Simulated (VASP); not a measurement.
# V4Ir (Fmmm) in VASP: single point with LDA

Aim: the single point of V4Ir with LDA.

All numbers are computed with VASP 6.6.1; they aren't measurements. Logs are shortened: lines on timing, memory, paths and dates and some standing lists are left out, and cuts for length are marked.

**1. The cell of the first run**

Symmetry: Fmmm, No. 69, orthorhombic system. Conventional cell: a = 3.020 Å, b = 4.414 Å, c = 20.612 Å, α = 90.00°, β = 90.00°, γ = 90.00°. V (site symmetry mm2) has 10 V at 2.52 to 3.02 Å and 4 Ir at 2.60 to 3.06 Å within 3.3 Å. V (site symmetry mm2) has 14 V at 2.52 to 3.02 Å within 3.3 Å. Ir (site symmetry mmm) has 8 V at 2.60 to 3.06 Å and 6 Ir at 2.67 to 3.02 Å within 3.4 Å.

**2. Single point, LDA**

Contents of INCAR:

```
SYSTEM = V4Ir
ALGO     = Normal         ! electronic algorithm
EDIFF    = 1E-6           ! SCF threshold, eV
ENCUT    = 500            ! plane-wave cutoff, eV
GGA_COMPAT= .False.      
ISIF     = 2              ! what is computed and relaxed
ISMEAR   = 0              ! smearing method
ISYM     = -1           
LASPH    = .True.         ! aspherical terms in the spheres
LCHARG   = .True.         ! write CHGCAR
LELF     = .True.         ! ELF
LREAL    = .False.        ! projectors in reciprocal space
LVHAR    = .True.       
LWAVE    = .False.        ! write WAVECAR
NBANDS   = 38             ! bands
NELM     = 120            ! most SCF steps
PREC     = Accurate       ! precision mode
SIGMA    = 0.1            ! smearing width, eV
```

Contents of KPOINTS:

```
explicit points
8
Reciprocal
  0.12500000   0.12500000   0.12500000 1
  0.12500000   0.12500000   0.62500000 1
  0.12500000   0.62500000   0.12500000 1
  0.12500000   0.62500000   0.62500000 1
  0.62500000   0.12500000   0.12500000 1
  0.62500000   0.12500000   0.62500000 1
  0.62500000   0.62500000   0.12500000 1
  0.62500000   0.62500000   0.62500000 1
```

Contents of POSCAR:

```
V4Ir
1.0
    0.0000000000      2.2071380000     10.3060750000
    1.5098600000      0.0000000000     10.3060750000
    1.5098600000      2.2071380000      0.0000000000
V Ir
4 1
Direct
    0.3971470000      0.3971470000      0.6028530000
    0.7994890000      0.7994890000      0.2005110000
    0.2005110000      0.2005110000      0.7994890000
    0.6028530000      0.6028530000      0.3971470000
    0.0000000000      0.0000000000      0.0000000000
```

Potentials or basis: VASP PAW LDA potentials, release 64 (V_sv, Ir).

The run is started by

```sh
> cat potpaw_LDA.64/V_sv/POTCAR potpaw_LDA.64/Ir/POTCAR > POTCAR
> mpirun -np 1 vasp_std > vasp.out
```

OUTCAR:

```text
SYSTEM = V4Ir
   EDIFF = 1E-6
   ENCUT = 500
   ISIF = 2
   ISMEAR = 0
   ISYM = -1
   LASPH = .True.
   LREAL = .False.
   NELM = 120
   PREC = Accurate

 ion  position               nearest neighbor table
   1  0.397  0.397  0.603-   2 2.52   2 2.52   5 2.60   5 2.60   5 3.06   5 3.06
   2  0.799  0.799  0.201-   1 2.52   1 2.52   3 2.54   3 2.54
   3  0.201  0.201  0.799-   4 2.52   4 2.52   2 2.54   2 2.54
   4  0.603  0.603  0.397-   3 2.52   3 2.52   5 2.60   5 2.60   5 3.06   5 3.06
   5  0.000  0.000  0.000-   4 2.60   4 2.60   1 2.60   1 2.60   1 3.06   4 3.06   4 3.06   1 3.06

IMPORTANT INFORMATION: All symmetrisations will be switched off!
NOSYMM: (Re-)initialisation of all symmetry stuff for point group C_1.

----------------------------------------------------------------------------------------

                                     Primitive cell

  volume of cell :      68.6894

  direct lattice vectors                    reciprocal lattice vectors
     0.000000000  2.207138000 10.306075000    -0.331156531  0.226537715  0.048515075
     1.509860000  0.000000000 10.306075000     0.331156531 -0.226537715  0.048515075
     1.509860000  2.207138000  0.000000000     0.331156531  0.226537715 -0.048515075

  length of vectors
    10.539764706 10.416086555  2.674160685     0.404150587  0.404150587  0.404150587

  position of ions in fractional coordinates (direct lattice)
     0.397147000  0.397147000  0.602853000
     0.799489000  0.799489000  0.200511000
     0.200511000  0.200511000  0.799489000
     0.602853000  0.602853000  0.397147000
     0.000000000  0.000000000  0.000000000

  ion indices of the primitive-cell ions
   primitive index   ion index
                 1           1
                 2           2
                 3           3
                 4           4
                 5           5

----------------------------------------------------------------------------------------

 KPOINTS: explicit points

Read explicit list of k-points.

 Found      8 k-points:

 Following reciprocal coordinates:
            Coordinates               Weight
  0.125000  0.125000  0.125000      0.125000
  0.125000  0.125000  0.625000      0.125000
  0.125000  0.625000  0.125000      0.125000
  0.125000  0.625000  0.625000      0.125000
  0.625000  0.125000  0.125000      0.125000
  0.625000  0.125000  0.625000      0.125000
  0.625000  0.625000  0.125000      0.125000
  0.625000  0.625000  0.625000      0.125000
   k-points           NKPTS =      8   k-points in BZ     NKDIM =      8   number of bands    NBANDS=     38
   number of dos      NEDOS =    301   number of ions     NIONS =      5
   total plane-waves  NPLWV = 128000
   dimension x,y,z NGX =    80 NGY =   80 NGZ =   20
   dimension x,y,z NGXF=   160 NGYF=  160 NGZF=   40
   ions per type =               4   1
   NGX,Y,Z   is equivalent  to a cutoff of  12.62, 12.77, 12.43 a.u.
   NGXF,Y,Z  is equivalent  to a cutoff of  25.24, 25.54, 24.87 a.u.
 SYSTEM =  V4Ir
   PREC   = accura    normal or accurate (medium, high low for compatibility)
   ISTART =      0    job   : 0-new  1-cont  2-samecut
   ICHARG =      2    charge: 1-file 2-atom 10-const
   ISPIN  =      1    spin polarized calculation?
   LNONCOLLINEAR =      F non collinear calculations
   LSORBIT =      F    spin-orbit coupling
   LASPH  =      T    aspherical Exc in radial PAW
   ENCUT  =  500.0 eV  36.75 Ry    6.06 a.u.  19.22 18.99  4.88*2*pi/ulx,y,z
   NELM   =    120;   NELMIN=  2; NELMDL= -5     # of ELM steps
   EDIFF  = 0.1E-05   stopping-criterion for ELM
   LREAL  =      F    real-space projection
   EDIFFG = 0.1E-04   stopping-criterion for IOM
   NSW    =      0    number of steps for IOM
   IBRION =     -1    ionic relax: 0-MD 1-quasi-New 2-CG
   NFREE  =      0    steps in history (QN), initial steepest desc. (CG)
   ISIF   =      2    stress and relaxation
   ISYM   =     -1    0-nonsym 1-usesym 2-fastsym
   POTIM  = 0.5000    time-step for ionic-motion
   TEBEG  =    0.0;   TEEND  =   0.0 temperature during run
   PSTRESS=    0.0 pullay stress
   NELECT =      61.0000    total number of electrons
   NUPDOWN=      -1.0000    fix difference up-down
   EMIN   =  10.00;   EMAX   =-10.00  energy-range for DOS
   EFERMI =   0.00;   METHOD = LEGACY
   ISMEAR =     0;   SIGMA  =   0.10  broadening in eV -4-tet -1-fermi 0-gaus
   EFERMI_NEDOS =   21; number of points for ismear=-14 and -15
   IALGO  =     38    algorithm
   IMIX   =      4    mixing-type and parameters
     AMIX     =   0.40;   BMIX     =  1.00
     AMIX_MAG =   1.60;   BMIX_MAG =  1.00
  volume/ion in A,a.u.               =      13.74        92.71
  Fermi-wavevector in a.u.,A,eV,Ry     =   1.573578  2.973631 33.690037  2.476148
  Thomas-Fermi vector in A             =   2.674841
   LORBIT       =      0    0 simple, 1 ext, 2 COOP (PROOUT), +10 PAW based schemes
   GGA     = CA    functional components
   LHFCALC =     F    Hartree Fock is set to
   AEXX    =    0.0000 exact exchange contribution
   IVDW    =     0    specifies the selected vdW correction
   LEPSILON=     F    determine dielectric tensor
   LRPA    =     F    only Hartree local field effects (RPA)
 non-spin polarized calculation
 Gauss-broadening in eV      SIGMA  =   0.10
  energy-cutoff  :      500.00
  volume of cell :       68.69
 maximum number of plane-waves:      1765
 NGX is ok and might be reduce to    80

 number of electron      61.0000009 magnetization

 Free energy of the ion-electron system (eV)
  ---------------------------------------------------
  ext. energy  EPLUGINS =         0.00000000
  ---------------------------------------------------
  free energy    TOTEN  =       -50.53161538 eV

  energy without entropy =      -50.48126740  energy(sigma->0) =      -50.50644139

 E-fermi :   9.6924     XC(G=0): -13.3579

 val. band max:        9.6860828870   @ k =   0.1250   0.6250   0.6250
 cond. band min:       9.7046574030   @ k =   0.1250   0.1250   0.6250
 fundamental gap:      0.0185745160
 Fermi energy:         9.6923567243

 k-point     1 :       0.1250    0.1250    0.1250
  band No.  band energies     occupation
      1     -53.6432      2.00000
      2     -53.6394      2.00000
      3     -53.2937      2.00000
      4     -53.1783      2.00000
      5     -28.1307      2.00000
      6     -28.0506      2.00000
[... 30 lines left out ...]
     37      11.0541      0.00000
     38      11.2255      0.00000

 k-point     2 :       0.1250    0.1250    0.6250
  band No.  band energies     occupation
      1     -53.5775      2.00000
      2     -53.5771      2.00000
      3     -53.2140      2.00000
      4     -53.1650      2.00000
      5     -28.1412      2.00000
      6     -28.1250      2.00000
[... 30 lines left out ...]
     37      11.6955      0.00000
     38      11.8652      0.00000

 k-point     3 :       0.1250    0.6250    0.1250
  band No.  band energies     occupation
      1     -53.5586      2.00000
      2     -53.5583      2.00000
      3     -53.1900      2.00000
      4     -53.1533      2.00000
      5     -28.1493      2.00000
      6     -28.1356      2.00000
[... 30 lines left out ...]
     37      11.9431      0.00000
     38      12.1041      0.00000

 k-point     4 :       0.1250    0.6250    0.6250
  band No.  band energies     occupation
      1     -53.5299      2.00000
      2     -53.5290      2.00000
      3     -53.1762      2.00000
      4     -53.0886      2.00000
      5     -28.1271      2.00000
      6     -28.1174      2.00000
[... 30 lines left out ...]
     37      12.0983      0.00000
     38      12.5612      0.00000

 k-point     5 :       0.6250    0.1250    0.1250
  band No.  band energies     occupation
      1     -53.5586      2.00000
      2     -53.5582      2.00000
      3     -53.1900      2.00000
      4     -53.1533      2.00000
      5     -28.1480      2.00000
      6     -28.1362      2.00000
[... 30 lines left out ...]
     37      11.9681      0.00000
     38      12.0268      0.00000

 k-point     6 :       0.6250    0.1250    0.6250
  band No.  band energies     occupation
      1     -53.5304      2.00000
      2     -53.5285      2.00000
      3     -53.1762      2.00000
      4     -53.0886      2.00000
      5     -28.1265      2.00000
      6     -28.1181      2.00000
[... 30 lines left out ...]
     37      12.0482      0.00000
     38      12.3369      0.00000

 k-point     7 :       0.6250    0.6250    0.1250
  band No.  band energies     occupation
      1     -53.6424      2.00000
      2     -53.6401      2.00000
      3     -53.2936      2.00000
      4     -53.1784      2.00000
      5     -28.1260      2.00000
      6     -28.0574      2.00000
[... 30 lines left out ...]
     37      11.1713      0.00000
     38      11.3974      0.00000

 k-point     8 :       0.6250    0.6250    0.6250
  band No.  band energies     occupation
      1     -53.5774      2.00000
      2     -53.5772      2.00000
      3     -53.2140      2.00000
      4     -53.1650      2.00000
      5     -28.1424      2.00000
      6     -28.1247      2.00000
[... 30 lines left out ...]
     37      11.7067      0.00000
     38      11.8616      0.00000

------------------------ aborting loop because EDIFF is reached ----------------------------------------

  FORCE on cell =-STRESS in cart. coord.  units (eV):
  Direction    XX          YY          ZZ          XY          YZ          ZX
  --------------------------------------------------------------------------------------
  -------------------------------------------------------------------------------------
  Total       -5.0961232    -11.5369128     -2.7162701      6.0418227     -0.0671365      0.0289974
  in kB     -118.8669287   -269.0981607    -63.3569228    140.9253410     -1.5659563      0.6763638
  external PRESSURE =    -150.4406707 kB  Pullay stress =       0.0000000 kB

 VOLUME and BASIS-vectors are now :
 -----------------------------------------------------------------------------
  energy-cutoff  :      500.00
  volume of cell :       68.69
      direct lattice vectors                 reciprocal lattice vectors
     0.000000000  2.207138000 10.306075000    -0.331156531  0.226537715  0.048515075
     1.509860000  0.000000000 10.306075000     0.331156531 -0.226537715  0.048515075
     1.509860000  2.207138000  0.000000000     0.331156531  0.226537715 -0.048515075

 POSITION                                       TOTAL-FORCE (eV/Angst)
 -----------------------------------------------------------------------------------
      1.50986      2.20714      8.18605         0.028509     -0.008436     -0.154554
      1.50986      2.20714     16.47919        -0.016797      0.028522     -0.202527
      1.50986      2.20714      4.13296         0.016767     -0.028527      0.202677
      1.50986      2.20714     12.42610        -0.028491      0.008430      0.154543
      0.00000      0.00000      0.00000         0.000012      0.000011     -0.000139
 -----------------------------------------------------------------------------------
    total drift:                               -0.000041     -0.000031      0.000317

  FREE ENERGIE OF THE ION-ELECTRON SYSTEM (eV)
  ---------------------------------------------------
  free  energy   TOTEN  =       -50.5316153778 eV

  energy  without entropy=      -50.4812673957  energy(sigma->0) =      -50.50644139
```

Run time: 2.2 min. Hardware: 1 thread of Intel Xeon 8259CL, shared host; peak memory 0.26 GiB.

Results:

```
Free energy            : -50.5316 eV
Pressure               : -15.0 GPa
Largest force          : 0.205 eV/Å
Band gap on the k mesh : zero (an odd number of electrons rules out a gap without spin polarisation)
```

Forces in eV/Å, atoms in the order of the input:
```
V    0.029 -0.008 -0.155
V   -0.017  0.029 -0.203
V    0.017 -0.029  0.203
V   -0.028  0.008  0.155
Ir   0.000  0.000  0.000
```

Levels at points of the mesh, in eV from the Fermi level:
```tsv
k point	band 28	band 29	band 30	band 31	band 32	band 33	band 34	band 35
(0.12, 0.12, 0.12)	-0.77	-0.47	-0.22	0.01	0.27	0.42	0.58	1.01
```

Caveat: the stress differs along the axes, from -27 to -6 GPa; spin-orbit coupling is left out, which moves the levels of the heavy elements.
